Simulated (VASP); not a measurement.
# Al3N (P4/mmm) in VASP: further runs

The runs below take Al3N through relaxation of cell and atoms, single point, with PBE.

All numbers are computed with VASP 6.6.1; they aren't measurements. Logs are shortened: lines on timing, memory, paths and dates and some standing lists are left out, and cuts for length are marked.

## 1. The cell of the first run

Symmetry: P4/mmm, No. 123, tetragonal system. Conventional cell: a = 4.876 Å, b = 4.876 Å, c = 2.634 Å, α = 90.00°, β = 90.00°, γ = 90.00°. Within 3.2 Å of Al (site symmetry mmm) lie 4 Al at 2.44 to 2.63 Å and 4 N at 2.77 Å. Within 3.2 Å of Al (site symmetry 4/mmm) lie 6 Al at 2.44 to 2.63 Å. Within 3.5 Å of N (site symmetry 4/mmm) lie 2 N at 2.63 Å and 8 Al at 2.77 Å.

The cell was generated, and may not be a known phase.

## 2. Relaxation of cell and atoms, PBE

File INCAR:

```
SYSTEM = Al3N
PREC     = Accurate       ! precision mode
ENCUT    = 600            ! plane-wave cutoff, eV
EDIFF    = 1E-7           ! SCF threshold, eV
ISMEAR   = 0              ! smearing method
SIGMA    = 0.2            ! smearing width, eV
LREAL    = .False.        ! projectors in reciprocal space
LASPH    = .True.         ! aspherical terms in the spheres
NELM     = 120            ! most SCF steps
ALGO     = Normal         ! electronic algorithm
ISIF     = 3              ! what is computed and relaxed
LWAVE    = .False.        ! write WAVECAR
LCHARG   = .False.        ! write CHGCAR
GGA      = PE             ! functional
IBRION   = 2              ! ionic algorithm
NSW      = 36             ! ionic steps
EDIFFG   = -0.08          ! ionic threshold
GGA_COMPAT= .False.      
NELMIN   = 4
```

File KPOINTS:

```
regular mesh
0
Gamma
  4 4 7
  0 0 0
```

File POSCAR:

```
Al3N
1.0
    4.8758303700      0.0000000000      0.0000000000
    0.0000000000      4.8758303700      0.0000000000
    0.0000000000      0.0000000000      2.6341597500
Al N
3 1
Direct
    0.0000000000      0.5000000000      0.5000000000
    0.5000000000      0.0000000000      0.5000000000
    0.0000000000      0.0000000000      0.5000000000
    0.5000000000      0.5000000000      0.0000000000
```

Potentials or basis: VASP PAW PBE potentials, release 64 (Al, N).

Started as:

```sh
cat potpaw_PBE.64/Al/POTCAR potpaw_PBE.64/N/POTCAR > POTCAR
mpirun -np 1 vasp_std > vasp.out
```

OUTCAR:

```text
SYSTEM = Al3N
   PREC = Accurate
   ENCUT = 600
   EDIFF = 1E-7
   ISMEAR = 0
   LREAL = .False.
   LASPH = .True.
   NELM = 120
   ISIF = 3
   GGA = PE
   IBRION = 2
   NSW = 36
   EDIFFG = -0.08
   NELMIN = 4

 ion  position               nearest neighbor table
   1  0.000  0.500  0.500-   3 2.44   3 2.44
   2  0.500  0.000  0.500-   3 2.44   3 2.44
   3  0.000  0.000  0.500-   1 2.44   2 2.44   1 2.44   2 2.44
   4  0.500  0.500  0.000-

  LATTYP: Found a simple tetragonal cell.
 ALAT       =     4.8758303700
 C/A-ratio  =     0.5402484398

  Lattice vectors:

 A1 = (   4.8758303700,   0.0000000000,   0.0000000000)
 A2 = (   0.0000000000,   4.8758303700,   0.0000000000)
 A3 = (   0.0000000000,   0.0000000000,   2.6341597500)

Analysis of symmetry for initial positions (statically):
=====================================================================
 Subroutine PRICEL returns:
 Original cell was already a primitive cell.

 Routine SETGRP: Setting up the symmetry group for a
 simple tetragonal supercell.

 Subroutine GETGRP returns: Found 16 space group operations
 (whereof 16 operations were pure point group operations)
 out of a pool of 16 trial point group operations.

The static configuration has the point symmetry D_4h.

Analysis of symmetry for dynamics (positions and initial velocities):
=====================================================================
 Subroutine PRICEL returns:
 Original cell was already a primitive cell.

 Routine SETGRP: Setting up the symmetry group for a
 simple tetragonal supercell.

 Subroutine GETGRP returns: Found 16 space group operations
 (whereof 16 operations were pure point group operations)
 out of a pool of 16 trial point group operations.

The dynamic configuration has the point symmetry D_4h.

 Subroutine INISYM returns: Found 16 space group operations
 (whereof 16 operations are pure point group operations),
 and found     1 'primitive' translations

----------------------------------------------------------------------------------------

                                     Primitive cell

  volume of cell :      62.6238

  direct lattice vectors                    reciprocal lattice vectors
     4.875830370  0.000000000  0.000000000     0.205093271  0.000000000  0.000000000
     0.000000000  4.875830370  0.000000000     0.000000000  0.205093271  0.000000000
     0.000000000  0.000000000  2.634159750     0.000000000  0.000000000  0.379627697

  length of vectors
     4.875830370  4.875830370  2.634159750     0.205093271  0.205093271  0.379627697

  position of ions in fractional coordinates (direct lattice)
     0.000000000  0.500000000  0.500000000
     0.500000000  0.000000000  0.500000000
     0.000000000  0.000000000  0.500000000
     0.500000000  0.500000000  0.000000000

  ion indices of the primitive-cell ions
   primitive index   ion index
                 1           1
                 2           2
                 3           3
                 4           4

----------------------------------------------------------------------------------------

 KPOINTS: regular mesh

Automatic generation of k-mesh.
 Grid dimensions read from file:
 generate k-points for:    4    4    7

 Generating k-lattice:

  Cartesian coordinates                     Fractional coordinates (reciprocal lattice)
     0.051273318  0.000000000  0.000000000     0.250000000  0.000000000  0.000000000
     0.000000000  0.051273318  0.000000000     0.000000000  0.250000000  0.000000000
     0.000000000  0.000000000  0.054232528     0.000000000  0.000000000  0.142857143

  Length of vectors
     0.051273318  0.051273318  0.054232528

  Shift w.r.t. Gamma in fractional coordinates (k-lattice)
     0.000000000  0.000000000  0.000000000

 Subroutine IBZKPT returns following result:
 ===========================================

 Found     24 irreducible k-points:

 Following reciprocal coordinates:
            Coordinates               Weight
  0.000000  0.000000  0.000000      1.000000
  0.250000  0.000000  0.000000      4.000000
  0.500000  0.000000  0.000000      2.000000
  0.250000  0.250000  0.000000      4.000000
  0.500000  0.250000  0.000000      4.000000
  0.500000  0.500000  0.000000      1.000000
[... 16 lines left out ...]
  0.500000  0.250000  0.428571      8.000000
  0.500000  0.500000  0.428571      2.000000
   k-points           NKPTS =     24   k-points in BZ     NKDIM =     24   number of bands    NBANDS=     11
   number of dos      NEDOS =    301   number of ions     NIONS =      4
   total plane-waves  NPLWV =  38400
   dimension x,y,z NGX =    40 NGY =   40 NGZ =   24
   dimension x,y,z NGXF=    80 NGYF=   80 NGZF=   48
   ions per type =               3   1
   NGX,Y,Z   is equivalent  to a cutoff of  13.64, 13.64, 15.15 a.u.
   NGXF,Y,Z  is equivalent  to a cutoff of  27.28, 27.28, 30.29 a.u.
 SYSTEM =  Al3N
   PREC   = accura    normal or accurate (medium, high low for compatibility)
[... 31 lines left out ...]
  Thomas-Fermi vector in A             =   2.125475
   LORBIT       =      0    0 simple, 1 ext, 2 COOP (PROOUT), +10 PAW based schemes
   GGA     = PE    functional components
   LHFCALC =     F    Hartree Fock is set to
   AEXX    =    0.0000 exact exchange contribution
   IVDW    =     0    specifies the selected vdW correction
   LEPSILON=     F    determine dielectric tensor
   LRPA    =     F    only Hartree local field effects (RPA)
 conjugate gradient relaxation of ions
 non-spin polarized calculation
 Gauss-broadening in eV      SIGMA  =   0.20
  energy-cutoff  :      600.00
  volume of cell :       62.62
 maximum number of plane-waves:      2106
 NGX is ok and might be reduce to    40

--------------------------------------- Ionic step        1  -------------------------------------------

 number of electron      13.9999999 magnetization

 Free energy of the ion-electron system (eV)
  ---------------------------------------------------
  ext. energy  EPLUGINS =         0.00000000
  ---------------------------------------------------
  free energy    TOTEN  =       -15.02440723 eV

  energy without entropy =      -14.97917967  energy(sigma->0) =      -15.00179345

 E-fermi :   5.9847     XC(G=0): -10.0395

 val. band max:        5.9553138740   @ k =   0.2500   0.2500   0.1429
 cond. band min:       5.9884924274   @ k =   0.5000   0.2500   0.4286
 fundamental gap:      0.0331785534
 Fermi energy:         5.9846629116

 k-point     1 :       0.0000    0.0000    0.0000
  band No.  band energies     occupation
      1      -7.5031      2.00000
      2      -2.7549      2.00000
      3       1.4913      2.00000
      4       1.4913      2.00000
      5       1.5063      2.00000
      6       4.9728      2.00000
      7       4.9728      2.00000
      8       5.8735      1.56830
      9       7.3389      0.00000
     10       9.5177      0.00000
     11      12.6584      0.00000

 k-point     2 :       0.2500    0.0000    0.0000
  band No.  band energies     occupation
      1      -7.4123      2.00000
      2      -2.9000      2.00000
      3       0.1060      2.00000
      4       1.8065      2.00000
      5       3.2667      2.00000
      6       4.0267      2.00000
      7       4.0987      2.00000
      8       7.3440      0.00000
      9       8.0903      0.00000
     10      10.2141      0.00000
     11      10.9755      0.00000
[... 404 lines left out ...]
 POSITION                                       TOTAL-FORCE (eV/Angst)
 -----------------------------------------------------------------------------------
     -0.00000      2.48753      1.30089        -0.000000     -0.000000      0.000000
      2.48753     -0.00000      1.30089        -0.000000     -0.000000      0.000000
     -0.00000     -0.00000      1.30089        -0.000000     -0.000000      0.000000
      2.48753      2.48753      0.00000         0.000000      0.000000      0.000000
 -----------------------------------------------------------------------------------
    total drift:                                0.000000      0.000000     -0.000000

  FREE ENERGIE OF THE ION-ELECTRON SYSTEM (eV)
  ---------------------------------------------------
  free  energy   TOTEN  =       -15.0641524799 eV

  energy  without entropy=      -15.0324472761  energy(sigma->0) =      -15.04829988

--------------------------------------- Ionic step        4  -------------------------------------------

 number of electron      14.0000001 magnetization

 Free energy of the ion-electron system (eV)
  ---------------------------------------------------
  ext. energy  EPLUGINS =         0.00000000
  ---------------------------------------------------
  free energy    TOTEN  =       -15.06526598 eV

  energy without entropy =      -15.03523328  energy(sigma->0) =      -15.05024963

 E-fermi :   5.7762     XC(G=0):  -9.9588

 val. band max:        5.7171096676   @ k =   0.5000   0.5000   0.1429
 cond. band min:       5.8733762198   @ k =   0.5000   0.5000   0.2857
 fundamental gap:      0.1562665522
 Fermi energy:         5.7761631755

 k-point     1 :       0.0000    0.0000    0.0000
  band No.  band energies     occupation
      1      -7.6389      2.00000
      2      -2.9879      2.00000
      3       1.0696      2.00000
      4       1.3307      2.00000
      5       1.3307      2.00000
      6       4.6304      2.00000
      7       4.6304      2.00000
      8       5.1898      1.99997
      9       7.3930      0.00000
     10       9.2232      0.00000
     11      12.0820      0.00000

 k-point     2 :       0.2500    0.0000    0.0000
  band No.  band energies     occupation
      1      -7.5600      2.00000
      2      -3.0921      2.00000
      3      -0.1854      2.00000
      4       1.6347      2.00000
      5       2.8236      2.00000
      6       3.6877      2.00000
      7       3.8103      2.00000
      8       7.3963      0.00000
      9       7.4765      0.00000
     10       9.8603      0.00000
     11      10.4407      0.00000
[... 328 lines left out ...]
 POSITION                                       TOTAL-FORCE (eV/Angst)
 -----------------------------------------------------------------------------------
      4.97077      2.48538      1.29412        -0.000000     -0.000000      0.000000
      2.48538      4.97077      1.29412        -0.000000     -0.000000      0.000000
      4.97077      4.97077      1.29412         0.000000      0.000000      0.000000
      2.48538      2.48538      2.58825         0.000000      0.000000      0.000000
 -----------------------------------------------------------------------------------
    total drift:                                0.000000     -0.000000      0.000000

  FREE ENERGIE OF THE ION-ELECTRON SYSTEM (eV)
  ---------------------------------------------------
  free  energy   TOTEN  =       -15.0652659799 eV

  energy  without entropy=      -15.0352332808  energy(sigma->0) =      -15.05024963

 reached required accuracy - stopping structural energy minimisation
```

It took 66 s on 1 thread of Intel Xeon (Emerald Rapids), shared host; peak memory 0.19 GiB.

Results:

- Free energy: -15.0653 eV
- Relaxed volume: 15.99 Å³/atom
- Relaxed cell: a = 4.971 Å, b = 4.971 Å, c = 2.588 Å, α = 90.00°, β = 90.00°, γ = 90.00°
- Space group after relaxing (to 0.1 Å): P4/mmm (No. 123)
- Energy gained by relaxing: 10.2 meV/atom
- Ionic steps: 4
- Pressure after relaxing: 0.0 GPa
- Band gap on the k mesh: zero (bands 7 and 8 overlap by 1.51 eV)

Step by step:
```
step  energy change (eV)  largest force (eV/Å)  pressure (GPa)  volume (Å³)
   1              0.0000                0.0000            1.90        62.62
   2             -0.0396                0.0000           -0.42        64.31
   3             -0.0397                0.0000           -0.53        64.40
   4             -0.0409                0.0000           -0.04        63.95
```

Final structure:
```xyz
4
Lattice="4.9708 0.0000 0.0000 0.0000 4.9708 0.0000 0.0000 0.0000 2.5882" Properties=species:S:1:pos:R:3 pbc="T T T"
Al    4.9708    2.4854    1.2941
Al    2.4854    4.9708    1.2941
Al    4.9708    4.9708    1.2941
N     2.4854    2.4854    2.5882
```

Levels at points of the mesh, in eV from the Fermi level:
```
           k point  band 3  band 4  band 5  band 6  band 7  band 8  band 9  band 10  band 11
(0.00, 0.00, 0.00)   -4.71   -4.45   -4.45   -1.15   -1.15   -0.59    1.62     3.45     6.31
(0.50, 0.00, 0.00)   -6.27   -3.67   -3.38   -3.12   -0.09    1.62    2.16     4.45     4.70
(0.50, 0.50, 0.00)   -7.38   -7.38   -0.44   -0.44    0.60    1.63    2.37     4.13     4.13
```

## 3. Relaxation of cell and atoms, PBE

This run uses another cell than the first one, of 17.89 Å³/atom.

File INCAR:

```
SYSTEM = Al3N
PREC = Accurate ; ENCUT = 600
EDIFF = 1E-7 ; ISMEAR = 0
SIGMA = 0.2 ; LREAL = .FALSE.
LASPH = .TRUE. ; NELM = 120
ALGO = Normal ; ISIF = 3
LWAVE = .FALSE. ; LCHARG = .FALSE.
GGA = PE ; IBRION = 2
NSW = 36 ; EDIFFG = -0.08
GGA_COMPAT = .FALSE. ; NELMIN = 4
```

File KPOINTS:

```
Automatic mesh
0
G
  6 6 3
  0 0 0
```

File POSCAR:

```
Al3N
1.0
    3.0148980400      0.0000000000      0.0000000000
    0.0000000000      3.0148980400      0.0000000000
    0.0000000000      0.0000000000      7.8734411100
Al N
3 1
Direct
    0.5000000000      0.5000000000      0.7654517900
    0.0000000000      0.0000000000      0.5000000000
    0.5000000000      0.5000000000      0.2345482100
    0.0000000000      0.0000000000      0.0000000000
```

Potentials or basis: VASP PAW PBE potentials, release 64 (Al, N).

Started as:

```sh
cat potpaw_PBE.64/Al/POTCAR potpaw_PBE.64/N/POTCAR > POTCAR
mpirun -np 1 vasp_std > vasp.out
```

Run time: 73 s. Hardware: 1 thread of Intel Xeon 8481C, shared host; peak memory 0.2 GiB.

The run converged. Its results:

| Property | Result |
| --- | --- |
| Free energy | -19.0605 eV |
| Relaxed volume | 12.44 Å³/atom |
| Relaxed cell | a = 2.751 Å, b = 2.751 Å, c = 6.575 Å, α = 90.00°, β = 90.00°, γ = 90.00° |
| Space group after relaxing (to 0.1 Å) | P4/mmm (No. 123) |
| Energy gained by relaxing | 762.1 meV/atom |
| Ionic steps | 8 |
| Pressure after relaxing | 0.1 GPa |
| Largest force after relaxing | 0.017 eV/Å |
| Band gap on the k mesh | zero (bands 7 and 8 overlap by 2.87 eV) |

Forces in eV/Å, atoms in the order of the input:
```
Al   0.000  0.000 -0.017
Al   0.000  0.000  0.000
Al   0.000  0.000  0.017
N    0.000  0.000  0.000
```

Stress tensor (GPa, compression positive):
```
-0.33  0.00  0.00
 0.00 -0.33  0.00
 0.00  0.00  0.91
```

The path:
| step | energy change (eV) | largest force (eV/Å) | pressure (GPa) | volume (Å³) |
| --- | --- | --- | --- | --- |
| 1 | 0.0000 | 1.5940 | -16.78 | 71.57 |
| 2 | -2.0110 | 2.8637 | -6.46 | 53.80 |
| 3 | -2.2783 | 3.3882 | 6.35 | 47.75 |
| 4 | -2.5809 | 1.6648 | 18.63 | 44.51 |
| 5 | -2.8146 | 0.9103 | 11.58 | 45.66 |
| 6 | -3.0352 | 0.0307 | -2.59 | 51.02 |
| 7 | -3.0402 | 0.1170 | -1.11 | 50.22 |
| 8 | -3.0484 | 0.0170 | 0.08 | 49.76 |

Final structure:
```xyz
4
Lattice="2.7511 0.0000 0.0000 0.0000 2.7511 0.0000 0.0000 0.0000 6.5748" Properties=species:S:1:pos:R:3 pbc="T T T"
Al    1.3756    1.3756    5.3263
Al    2.7511    2.7511    3.2874
Al    1.3756    1.3756    1.2485
N     2.7511    2.7511    6.5748
```

Levels at points of the mesh, in eV from the Fermi level:
```
           k point  band 5  band 6  band 7  band 8  band 9  band 10
(0.00, 0.00, 0.00)   -2.00   -2.00   -1.05    2.42    5.42     7.38
(0.50, 0.00, 0.00)   -5.35   -3.66   -1.07    0.27    3.23     4.53
(0.50, 0.50, 0.00)   -2.20   -1.54   -1.54   -0.19   -0.19     0.19
```

Caveat: the volume moved by over 15 % at a fixed basis, so the end points are rough; the highest band is partly filled, so the run has too few bands.

## 4. Single point, PBE

This run uses another cell than the first one, of 15.96 Å³/atom.

File INCAR:

```
PREC = Accurate ; ENCUT = 600
EDIFF = 1E-6 ; ISMEAR = 0
SIGMA = 0.2 ; LREAL = False
LASPH = True ; NELM = 120
ALGO = Normal ; ISIF = 2
LWAVE = False ; LCHARG = False
GGA = PE ; NBANDS = 15
GGA_COMPAT = False
```

File KPOINTS:

```
regular mesh
0
Gamma
  4 4 7
```

File POSCAR:

```
Al3N
1.0
    4.9706635917      0.0000000000      0.0000000000
    0.0000000000      4.9706635917      0.0000000000
    0.0000000000      0.0000000000      2.5844559874
Al N
3 1
Direct
    0.0000000000      0.5000000000      0.5000000000
    0.5000000000      0.0000000000      0.5000000000
    0.0000000000      0.0000000000      0.5000000000
    0.5000000000      0.5000000000      0.0000000000
```

Started as:

```sh
cat potpaw_PBE.64/Al/POTCAR potpaw_PBE.64/N/POTCAR > POTCAR
mpirun -np 1 vasp_std > vasp.out
```

It took 22 s on 1 thread of Intel Xeon 8481C, shared host; peak memory 0.19 GiB.

The run converged. Its results:

```yaml
Free_energy: -15.0658 eV
Pressure: 0.1 GPa
Band_gap_on_the_k_mesh: zero (bands 7 and 8 overlap by 1.49 eV)
```

Stress tensor (GPa, compression positive):
```
-0.11  0.00  0.00
 0.00 -0.11  0.00
 0.00  0.00  0.37
```

Levels at points of the mesh, in eV from the Fermi level:
```csv
k point,band 3,band 4,band 5,band 6,band 7,band 8,band 9,band 10,band 11,band 12
"(0.00, 0.00, 0.00)",-4.72,-4.46,-4.46,-1.15,-1.15,-0.60,1.63,3.44,6.30,6.30
"(0.50, 0.00, 0.00)",-6.28,-3.68,-3.39,-3.13,-0.10,1.64,2.15,4.45,4.69,5.49
"(0.50, 0.50, 0.00)",-7.39,-7.39,-0.44,-0.44,0.60,1.64,2.36,4.12,4.12,4.70
```

## 5. The runs side by side

| task | cell | k mesh | gap on the mesh (eV) | pressure (GPa) | relaxed volume (Å³/atom) |
| --- | --- | --- | --- | --- | --- |
| relaxation of cell and atoms | relaxed from a = 4.876, b = 4.876, c = 2.634 Å, 4 atoms, atomic positions A | 4 × 4 × 7 | none | 0.0 | 15.99 |
| relaxation of cell and atoms | relaxed from a = 3.015, b = 3.015, c = 7.873 Å, 4 atoms, atomic positions B | 6 × 6 × 3 | none | 0.1 | 12.44 |
| single point | a = 4.971, b = 4.971, c = 2.584 Å, 4 atoms, atomic positions A | 4 × 4 × 7 | none | 0.1 | - |

Alike in all rows: level PBE; potentials or basis VASP PAW PBE potentials, release 64 (Al, N); no spin polarisation; cutoff (eV) 600; smearing gaussian 0.2 eV.

Caveats: the volume moved by over 15 % at a fixed basis, so the end points are rough (at least some runs); the highest band is partly filled, so the run has too few bands (at least some runs).

Total energies depend on the potentials used, so only differences within one code and one set of settings carry meaning.

The gap in the log of VASP goes by the Fermi energy; the results here count the filled bands.